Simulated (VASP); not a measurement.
# C in VASP: notebook, part 2 of 2

VASP 6.6.1.

### Step 3. Single point, PBEsol

The input, INCAR:

```
  ALGO = Normal
  DIPOL = 0.5 0.5 0.481
  EDIFF = 1E-6
  ENCUT = 520
  GGA = PS
  IDIPOL = 3
  ISIF = 2
  ISMEAR = 0
  ISYM = 0
  LASPH = True
  LCHARG = False
  LDIPOL = True
  LREAL = False
  LWAVE = False
  NBANDS = 28
  NELM = 80
  PREC = Accurate
  SIGMA = 0.1
```

The input, KPOINTS:

```
k-points
0
Gamma
  12 4 1
```

The input, POSCAR:

```
C
1.0
    2.4588140219      0.0000000000      0.0000000000
   -1.2294070110      8.7848638262      0.0000000000
    0.0000000000      0.0000000000     25.8863084262
C
9
Direct
    0.0391697950      0.0783395900      0.3283589092
    0.5489622438      0.0979244875      0.3549610355
    0.5685471413      0.1370942825      0.4081652878
    0.0783395901      0.1566791801      0.4347674139
    0.0972474427      0.1944951742      0.4879605914
    0.6071148499      0.2142299516      0.5146303768
    0.6346219362      0.2692377909      0.5654057018
    0.1342382092      0.2684910230      0.6022993424
    0.6100320171      0.2200869497      0.6290880084
```

Potentials or basis: VASP PAW PBE potentials, release 64 (C).

The run is started by

```console
$ cat potpaw_PBE.64/C/POTCAR > POTCAR
$ mpirun -np 1 vasp_std > vasp.out
```

OUTCAR:

```text
EDIFF = 1E-6
   ENCUT = 520
   GGA = PS
   ISIF = 2
   ISMEAR = 0
   ISYM = 0
   LASPH = True
   LREAL = False
   NELM = 80
   PREC = Accurate

 ion  position               nearest neighbor table
   1  0.039  0.078  0.328-   2 1.42   2 1.42
   2  0.549  0.098  0.355-   3 1.42   1 1.42   1 1.42
   3  0.569  0.137  0.408-   4 1.42   4 1.42   2 1.42
   4  0.078  0.157  0.435-   5 1.42   3 1.42   3 1.42
   5  0.097  0.194  0.488-   4 1.42   6 1.42   6 1.42
   6  0.607  0.214  0.515-   7 1.40   5 1.42   5 1.42
   7  0.635  0.269  0.565-   6 1.40   8 1.56   8 1.56   9 1.70
   8  0.134  0.268  0.602-   9 1.47   9 1.47   7 1.56   7 1.56
   9  0.610  0.220  0.629-   8 1.47   8 1.47   7 1.70

IMPORTANT INFORMATION: All symmetrisations will be switched off!
NOSYMM: (Re-)initialisation of all symmetry stuff for point group C_1.

----------------------------------------------------------------------------------------

                                     Primitive cell

[... 192 lines left out ...]
      6     -14.2395      2.00000
[... 733 lines left out ...]
     27       3.4536      0.00000
     28       3.5724      0.00000

 [... further k-points ...]

------------------------ aborting loop because EDIFF is reached ----------------------------------------

 vacuum level on the upper side and lower side of the slab       (xc-potential included)        -0.508         0.223

  FORCE on cell =-STRESS in cart. coord.  units (eV):
  Direction    XX          YY          ZZ          XY          YZ          ZX
  --------------------------------------------------------------------------------------
  -------------------------------------------------------------------------------------
  Total       -0.6781600      0.0090528      0.5092268      0.0000666      0.1086852     -0.0000408
  in kB       -1.9431750      0.0259395      1.4591201      0.0001907      0.3114227     -0.0001169
  external PRESSURE =      -0.1527051 kB  Pullay stress =       0.0000000 kB

 VOLUME and BASIS-vectors are now :
 -----------------------------------------------------------------------------
  energy-cutoff  :      520.00
  volume of cell :      559.15
      direct lattice vectors                 reciprocal lattice vectors
     2.458814022  0.000000000  0.000000000     0.406700137  0.056916079  0.000000000
    -1.229407011  8.784863826  0.000000000     0.000000000  0.113832157  0.000000000
     0.000000000  0.000000000 25.886308426     0.000000000  0.000000000  0.038630460

 POSITION                                       TOTAL-FORCE (eV/Angst)
 -----------------------------------------------------------------------------------
     -0.00000      0.68820      8.50000        -0.000222      0.304998      1.464379
      1.22941      0.86025      9.18863         0.000130     -0.509926     -2.305152
      1.22941      1.20435     10.56589        -0.000087      0.226604      0.729596
      0.00000      1.37641     11.25452         0.000185     -0.041197      0.036124
     -0.00000      1.70861     12.63150        -0.000067     -0.000875      0.009518
      1.22941      1.88198     13.32188         0.000126     -0.000117     -0.007782
      1.22941      2.36522     14.63627        -0.000007      0.024462      0.014656
     -0.00002      2.35866     15.59131         0.000011      0.012722     -0.001272
      1.22938      1.93343     16.28477        -0.000069     -0.016671      0.059932
 -----------------------------------------------------------------------------------
    total drift:                                0.000761      0.000290      0.000023

  FREE ENERGIE OF THE ION-ELECTRON SYSTEM (eV)
  ---------------------------------------------------
  free  energy   TOTEN  =       -76.2583310826 eV

  energy  without entropy=      -76.2223195042  energy(sigma->0) =      -76.24032529

 vacuum level on the upper side and lower side of the slab         1.209         1.946
```

Wall time 6 min (1 thread of AMD EPYC 9R45 (Zen 5), shared host); peak memory 0.67 GiB.

Results:

- Free energy: -76.2583 eV
- Largest force: 2.361 eV/Å
- Band gap on the k mesh: zero (bands 18 and 19 overlap by 0.34 eV)

Forces on the atoms (eV/Å):
```
C    0.000  0.305  1.464
C    0.000 -0.510 -2.305
C    0.000  0.227  0.730
C    0.000 -0.041  0.036
C    0.000 -0.001  0.010
C    0.000  0.000 -0.008
C    0.000  0.024  0.015
C    0.000  0.013 -0.001
C    0.000 -0.017  0.060
```

Caveat: the PAW data sets were made with another functional, which shifts forces and pressure a little.

### Step 4. Single point, PBEsol

The input, INCAR:

```
ALGO = Normal ; DIPOL = 0.5 0.5 0.482
EDIFF = 1E-6 ; ENCUT = 520
GGA = PS ; IDIPOL = 3
ISIF = 2 ; ISMEAR = 0
LASPH = True ; LCHARG = True
LDIPOL = True ; LELF = True
LREAL = False ; LVACPOTAV = True
LVHAR = True ; LWAVE = False
NBANDS = 28 ; NELM = 80
PREC = Accurate ; SIGMA = 0.1
```

KPOINTS is that of step 3.

The input, POSCAR:

```
C
1.0
    2.4588140219      0.0000000000      0.0000000000
   -1.2294070110      8.7848638262      0.0000000000
    0.0000000000      0.0000000000     25.8863084262
C
9
Direct
    0.0391697950      0.0783395900      0.3283589092
    0.5489622438      0.0979244875      0.3549610355
    0.5685471413      0.1370942825      0.4081652878
    0.0783395900      0.1566791801      0.4347674139
    0.0986570510      0.1975879859      0.4877728044
    0.6092707014      0.2188127538      0.5143094527
    0.6309165231      0.2619542433      0.5667839778
    0.1423443950      0.2847583022      0.5937489263
    0.1648960330      0.3300086251      0.6449462420
```

The run is started by

```console
$ cat potpaw_PBE.64/C/POTCAR > POTCAR
$ mpirun -np 1 vasp_std > vasp.out
```

Wall time 7 min (1 thread of AMD EPYC 9R45 (Zen 5), shared host); peak memory 0.68 GiB.

The run converged. Its results:

* Free energy: -78.4160 eV
* Largest force: 2.404 eV/Å
* Band gap on the k mesh: zero (bands 18 and 19 overlap by 0.34 eV)

Forces on the atoms (eV/Å):
```
C    0.000  0.362  1.492
C    0.000 -0.580 -2.333
C    0.000  0.177  0.793
C   -0.003  0.023 -0.008
C    0.003  0.009 -0.001
C    0.002 -0.005  0.004
C    0.001 -0.011 -0.008
C   -0.004 -0.002 -0.023
C    0.001  0.025  0.085
```

Levels at points of the mesh, in eV from the Fermi level:
```tsv
k point	band 16	band 17	band 18	band 19	band 20	band 21
(0.00, 0.00, 0.00)	-3.20	-2.25	-0.01	0.02	3.37	3.81
(0.50, 0.00, 0.00)	-1.64	-1.20	-0.71	-0.30	0.76	2.10
(0.00, 0.50, 0.00)	-3.20	-2.25	-0.01	0.02	3.37	4.39
(0.50, 0.50, 0.00)	-1.64	-1.20	-0.71	-0.30	0.76	2.10
```

Caveat: the PAW data sets were made with another functional, which shifts forces and pressure a little.

### Step 5. The runs side by side

| cell | gap on the mesh (eV) | largest force (eV/Å) |
| --- | --- | --- |
| as given, atomic positions A | none | 2.41 |
| as given, atomic positions B | none | 2.36 |
| as given, atomic positions C | none | 2.40 |

Alike in all rows: task single point; level PBEsol; potentials or basis VASP PAW PBE potentials, release 64 (C); no spin polarisation; k mesh 12 × 4 × 1; cutoff (eV) 520; smearing gaussian 0.1 eV.

Caveats: the PAW data sets were made with another functional, which shifts forces and pressure a little.

Total energies depend on the potentials used, so only differences within one code and one set of settings carry meaning.
